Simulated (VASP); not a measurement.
# Fe (I4/mmm) in VASP: single point with PBE

Aim: the single point of Fe with PBE.

Everything below comes from runs of VASP 6.6.1. Logs are shortened: lines on timing, memory, paths and dates and some standing lists are left out, and cuts for length are marked.

### Step 1. The cell of the first run

It takes space group I4/mmm (No. 139, tetragonal). The conventional cell has a = 2.959 Å, b = 2.959 Å, c = 2.720 Å, α = 90.00°, β = 90.00°, γ = 90.00°. Fe (site symmetry 4/mmm) has 14 Fe at 2.50 to 2.96 Å within 3.3 Å.

### Step 2. Single point, PBE, collinear spin, ferromagnetic start (biaxial strain in the a-b plane: +4.5 %, then relaxed in part)

The input, INCAR:

```
ALGO     = Fast           # electronic algorithm
EDIFF    = 1E-6           # SCF threshold, eV
ENCUT    = 520            # plane-wave cutoff, eV
GGA      = PE             # functional
ISIF     = 2              # what is computed and relaxed
ISMEAR   = 0              # smearing method
ISPIN    = 2              # spin polarisation
LASPH    = T              # aspherical terms in the spheres
LCHARG   = F              # write CHGCAR
LMAXMIX  = 4              # l up to which the mixer works
LORBIT   = 11             # projections on sites
LREAL    = F              # projectors in reciprocal space
LWAVE    = F              # write WAVECAR
MAGMOM   = 2.44 2.44      # initial moments
NBANDS   = 19             # bands
NELM     = 150            # most SCF steps
PREC     = Accurate       # precision mode
SIGMA    = 0.1            # smearing width, eV
```

The input, KPOINTS:

```
k-points
0
Gamma
  14 14 14
```

The input, POSCAR:

```
Fe
1.0
    2.9591122036      0.0000000000      0.0000000000
    0.0000000000      2.9591122036      0.0000000000
    0.0000000000      0.0000000000      2.7197183636
Fe
2
Direct
    0.0000000000      0.0000000000      0.0000000000
    0.5000000000      0.5000000000      0.5000000000
```

Potentials or basis: VASP PAW PBE potentials, release 64 (Fe).

Command:

```bash
$ cat potpaw_PBE.64/Fe/POTCAR > POTCAR
$ mpirun -np 1 vasp_std > vasp.out
```

OUTCAR:

```text
EDIFF = 1E-6
   ENCUT = 520
   GGA = PE
   ISIF = 2
   ISMEAR = 0
   ISPIN = 2
   LASPH = T
   LORBIT = 11
   LREAL = F
   NELM = 150
   PREC = Accurate

 ion  position               nearest neighbor table
   1  0.000  0.000  0.000-   2 2.50   2 2.50   2 2.50   2 2.50   2 2.50   2 2.50   2 2.50   2 2.50

   2  0.500  0.500  0.500-   1 2.50   1 2.50   1 2.50   1 2.50   1 2.50   1 2.50   1 2.50   1 2.50

  LATTYP: Found a simple tetragonal cell.
 ALAT       =     2.9591122036
 C/A-ratio  =     0.9190994381

  Lattice vectors:

 A1 = (   2.9591122036,   0.0000000000,   0.0000000000)
 A2 = (   0.0000000000,   2.9591122036,   0.0000000000)
 A3 = (   0.0000000000,   0.0000000000,   2.7197183636)

Analysis of symmetry for initial positions (statically):
=====================================================================
 Subroutine PRICEL returns following result:

  LATTYP: Found a body centered tetragonal cell.
 ALAT       =     2.9591122036
 C/A-ratio  =     0.9190994381

  Lattice vectors:

 A1 = (  -1.4795561018,  -1.4795561018,  -1.3598591818)
 A2 = (   1.4795561018,   1.4795561018,  -1.3598591818)
 A3 = (   1.4795561018,  -1.4795561018,   1.3598591818)

   2 primitive cells build up your supercell.

 Routine SETGRP: Setting up the symmetry group for a
 simple tetragonal supercell.

 Subroutine GETGRP returns: Found 16 space group operations
 (whereof 16 operations were pure point group operations)
 out of a pool of 16 trial point group operations.

The static configuration has the point symmetry D_4h.

Analysis of symmetry for dynamics (positions and initial velocities):
=====================================================================
 Subroutine PRICEL returns following result:

  LATTYP: Found a body centered tetragonal cell.
 ALAT       =     2.9591122036
 C/A-ratio  =     0.9190994381

  Lattice vectors:

 A1 = (  -1.4795561018,  -1.4795561018,  -1.3598591818)
 A2 = (   1.4795561018,   1.4795561018,  -1.3598591818)
 A3 = (   1.4795561018,  -1.4795561018,   1.3598591818)

   2 primitive cells build up your supercell.

 Routine SETGRP: Setting up the symmetry group for a
 simple tetragonal supercell.

 Subroutine GETGRP returns: Found 16 space group operations
 (whereof 16 operations were pure point group operations)
 out of a pool of 16 trial point group operations.

The dynamic configuration has the point symmetry D_4h.

Analysis of structural, dynamic, and magnetic symmetry:
=====================================================================
 Subroutine PRICEL returns following result:

  LATTYP: Found a body centered tetragonal cell.
 ALAT       =     2.9591122036
 C/A-ratio  =     0.9190994381

  Lattice vectors:

 A1 = (  -1.4795561018,  -1.4795561018,  -1.3598591818)
 A2 = (   1.4795561018,   1.4795561018,  -1.3598591818)
 A3 = (   1.4795561018,  -1.4795561018,   1.3598591818)

   2 primitive cells build up your supercell.

 Routine SETGRP: Setting up the symmetry group for a
 simple tetragonal supercell.

 Subroutine GETGRP returns: Found 16 space group operations
 (whereof 16 operations were pure point group operations)
 out of a pool of 16 trial point group operations.

The overall configuration has the point symmetry D_4h.

 Subroutine INISYM returns: Found 16 space group operations
 (whereof 16 operations are pure point group operations),
 and found     2 'primitive' translations

----------------------------------------------------------------------------------------

                                     Primitive cell

  volume of cell :      11.9074

  direct lattice vectors                    reciprocal lattice vectors
    -1.479556102 -1.479556102 -1.359859182     0.000000000 -0.337939196 -0.367685130
     1.479556102  1.479556102 -1.359859182     0.337939196  0.000000000 -0.367685130
     1.479556102 -1.479556102  1.359859182     0.337939196 -0.337939196  0.000000000

  length of vectors
     2.495473805  2.495473805  2.495473805     0.499394889  0.499394889  0.477918195

  position of ions in fractional coordinates (direct lattice)
     0.000000000  0.000000000  0.000000000

  ion indices of the primitive-cell ions
   primitive index   ion index
                 1           1

----------------------------------------------------------------------------------------

 KPOINTS: k-points

Automatic generation of k-mesh.
 Grid dimensions read from file:
 generate k-points for:   14   14   14

 Generating k-lattice:

  Cartesian coordinates                     Fractional coordinates (reciprocal lattice)
     0.024138514  0.000000000  0.000000000     0.071428571  0.000000000  0.000000000
     0.000000000  0.024138514  0.000000000     0.000000000  0.071428571  0.000000000
     0.000000000  0.000000000  0.026263224     0.000000000  0.000000000  0.071428571

  Length of vectors
     0.024138514  0.024138514  0.026263224

  Shift w.r.t. Gamma in fractional coordinates (k-lattice)
     0.000000000  0.000000000  0.000000000

 Subroutine IBZKPT returns following result:
 ===========================================

 Found    288 irreducible k-points:

 Following reciprocal coordinates:
            Coordinates               Weight
  0.000000  0.000000  0.000000      1.000000
  0.071429  0.000000  0.000000      4.000000
  0.142857  0.000000  0.000000      4.000000
  0.214286  0.000000  0.000000      4.000000
  0.285714  0.000000  0.000000      4.000000
  0.357143  0.000000  0.000000      4.000000
[... 16 lines left out ...]
  0.285714  0.214286  0.000000      8.000000
  0.357143  0.214286  0.000000      8.000000
 [... further k-points ...]
   k-points           NKPTS =    288   k-points in BZ     NKDIM =    288   number of bands    NBANDS=     19
   number of dos      NEDOS =    301   number of ions     NIONS =      2
   total plane-waves  NPLWV =  11520
   dimension x,y,z NGX =    24 NGY =   24 NGZ =   20
   dimension x,y,z NGXF=    48 NGYF=   48 NGZF=   40
   ions per type =               2
   NGX,Y,Z   is equivalent  to a cutoff of  13.48, 13.48, 12.23 a.u.
   NGXF,Y,Z  is equivalent  to a cutoff of  26.97, 26.97, 24.45 a.u.
 SYSTEM =  unknown system
   PREC   = accura    normal or accurate (medium, high low for compatibility)
   ISTART =      0    job   : 0-new  1-cont  2-samecut
   ICHARG =      2    charge: 1-file 2-atom 10-const
   ISPIN  =      2    spin polarized calculation?
   LNONCOLLINEAR =      F non collinear calculations
   LSORBIT =      F    spin-orbit coupling
   LASPH  =      T    aspherical Exc in radial PAW
   ENCUT  =  520.0 eV  38.22 Ry    6.18 a.u.   5.50  5.50  5.06*2*pi/ulx,y,z
   NELM   =    150;   NELMIN=  2; NELMDL= -5     # of ELM steps
   EDIFF  = 0.1E-05   stopping-criterion for ELM
   LREAL  =      F    real-space projection
   EDIFFG = 0.1E-04   stopping-criterion for IOM
   NSW    =      0    number of steps for IOM
   IBRION =     -1    ionic relax: 0-MD 1-quasi-New 2-CG
   NFREE  =      0    steps in history (QN), initial steepest desc. (CG)
   ISIF   =      2    stress and relaxation
   ISYM   =      2    0-nonsym 1-usesym 2-fastsym
   POTIM  = 0.5000    time-step for ionic-motion
   TEBEG  =    0.0;   TEEND  =   0.0 temperature during run
   PSTRESS=    0.0 pullay stress
   NELECT =      16.0000    total number of electrons
   NUPDOWN=      -1.0000    fix difference up-down
   EMIN   =  10.00;   EMAX   =-10.00  energy-range for DOS
   EFERMI =   0.00;   METHOD = LEGACY
   ISMEAR =     0;   SIGMA  =   0.10  broadening in eV -4-tet -1-fermi 0-gaus
   EFERMI_NEDOS =   21; number of points for ismear=-14 and -15
   IALGO  =     68    algorithm
   IMIX   =      4    mixing-type and parameters
     AMIX     =   0.40;   BMIX     =  1.00
     AMIX_MAG =   1.60;   BMIX_MAG =  1.00
  volume/ion in A,a.u.               =      11.91        80.36
  Fermi-wavevector in a.u.,A,eV,Ry     =   1.433835  2.709556 27.971990  2.055883
  Thomas-Fermi vector in A             =   2.553310
   LORBIT       =     11    0 simple, 1 ext, 2 COOP (PROOUT), +10 PAW based schemes
   GGA     = PE    functional components
   LHFCALC =     F    Hartree Fock is set to
   AEXX    =    0.0000 exact exchange contribution
   IVDW    =     0    specifies the selected vdW correction
   LEPSILON=     F    determine dielectric tensor
   LRPA    =     F    only Hartree local field effects (RPA)
 spin polarized calculation
 RMM-DIIS sequential band-by-band and
 Gauss-broadening in eV      SIGMA  =   0.10
  energy-cutoff  :      520.00
  volume of cell :       23.81
 maximum number of plane-waves:       657
 NGX is ok and might be reduce to    24

 number of electron      16.0000004 magnetization       4.6252064

 Free energy of the ion-electron system (eV)
  ---------------------------------------------------
  ext. energy  EPLUGINS =         0.00000000
  ---------------------------------------------------
  free energy    TOTEN  =       -16.41920867 eV

  energy without entropy =      -16.40788651  energy(sigma->0) =      -16.41354759

 E-fermi :   5.3464     XC(G=0): -12.8480

 val. band max:        5.3458759571   @ k =   0.1429   0.1429   0.0000
 cond. band min:       5.3470470137   @ k =   0.0714   0.0000   0.4286
 fundamental gap:      0.0011710567
 Fermi energy:         5.3463601652

 spin component 1

 k-point     1 :       0.0000    0.0000    0.0000
  band No.  band energies     occupation
      1      -2.8072      1.00000
      2       0.6849      1.00000
      3       0.8555      1.00000
      4       2.8486      1.00000
      5       3.2815      1.00000
      6       3.2815      1.00000
[... 11 lines left out ...]
     18      29.1502      0.00000
     19      29.1502      0.00000

 k-point     2 :       0.0714    0.0000    0.0000
  band No.  band energies     occupation
      1      -2.7107      1.00000
      2       0.7268      1.00000
      3       0.8912      1.00000
      4       2.8542      1.00000
      5       3.2856      1.00000
      6       3.3058      1.00000
[... 476 lines left out ...]
 k-point    24 :       0.3571    0.2143    0.0000
  band No.  band energies     occupation
      1      -0.1058      1.00000
      2       1.3097      1.00000
      3       2.0293      1.00000
      4       2.8714      1.00000
      5       2.8916      1.00000
      6       3.4531      1.00000
[... 11 lines left out ...]
     18      27.0505      0.00000
     19      27.4477      0.00000

 [... further k-points ...]

 spin component 2

 k-point     1 :       0.0000    0.0000    0.0000
  band No.  band energies     occupation
      1      -2.6420      1.00000
      2       2.5745      1.00000
      3       2.7285      1.00000
      4       4.7710      1.00000
      5       5.4103      0.18295
      6       5.4103      0.18287
[... 11 lines left out ...]
     18      28.9162      0.00000
     19      28.9162      0.00000

 k-point     2 :       0.0714    0.0000    0.0000
  band No.  band energies     occupation
      1      -2.5451      1.00000
      2       2.6096      1.00000
      3       2.7674      1.00000
      4       4.7734      1.00000
      5       5.4118      0.17740
      6       5.4374      0.09898
[... 476 lines left out ...]
 k-point    24 :       0.3571    0.2143    0.0000
  band No.  band energies     occupation
      1       0.2444      1.00000
      2       2.7340      1.00000
      3       3.8337      1.00000
      4       4.6015      1.00000
      5       4.9209      1.00000
      6       5.5203      0.00695
[... 11 lines left out ...]
     18      27.4277      0.00000
     19      28.0270      0.00000

 [... further k-points ...]
[... 5 lines left out ...]
  --------------------------------------------------------------------------------------
  -------------------------------------------------------------------------------------
  Total       -1.4657864     -1.4657864      0.0018452      0.0000000     -0.0000000      0.0000000
  in kB      -98.6130670    -98.6130670      0.1241383      0.0000000     -0.0000000      0.0000000
  external PRESSURE =     -65.7006653 kB  Pullay stress =       0.0000000 kB

 VOLUME and BASIS-vectors are now :
 -----------------------------------------------------------------------------
  energy-cutoff  :      520.00
  volume of cell :       23.81
      direct lattice vectors                 reciprocal lattice vectors
     2.959112204  0.000000000  0.000000000     0.337939196  0.000000000  0.000000000
     0.000000000  2.959112204  0.000000000     0.000000000  0.337939196  0.000000000
     0.000000000  0.000000000  2.719718364     0.000000000  0.000000000  0.367685130

 POSITION                                       TOTAL-FORCE (eV/Angst)
 -----------------------------------------------------------------------------------
      0.00000      0.00000      0.00000        -0.000000     -0.000000     -0.000000
      1.47956      1.47956      1.35986         0.000000      0.000000      0.000000
 -----------------------------------------------------------------------------------
    total drift:                                0.000000      0.000000     -0.000000

  FREE ENERGIE OF THE ION-ELECTRON SYSTEM (eV)
  ---------------------------------------------------
  free  energy   TOTEN  =       -16.4192086682 eV

  energy  without entropy=      -16.4078865090  energy(sigma->0) =      -16.41354759

 total charge

# of ion       s       p       d       tot
------------------------------------------
    1        0.469   0.500   6.208   7.177
    2        0.469   0.500   6.208   7.177
--------------------------------------------------
tot          0.938   1.000  12.415  14.354

 magnetization (x)

# of ion       s       p       d       tot
------------------------------------------
    1       -0.014  -0.055   2.387   2.318
    2       -0.014  -0.055   2.387   2.318
--------------------------------------------------
tot         -0.028  -0.110   4.775   4.637
```

Wall time 4.7 min (1 thread of Intel Xeon 8259CL, shared host); peak memory 0.28 GiB.

Results:

```
Free energy                                           : -16.4192 eV
Pressure                                              : -6.6 GPa
Net moment                                            : 4.63 μB per cell
Site moments                                          : Fe +2.32 μB
Valence electrons inside the program's atomic spheres : Fe 7.18
```

Caveat: the cell differs from its parent crystal (biaxial strain in the a-b plane: +4.5 %, then relaxed in part); the stress differs along the axes, from -10 to 0 GPa.
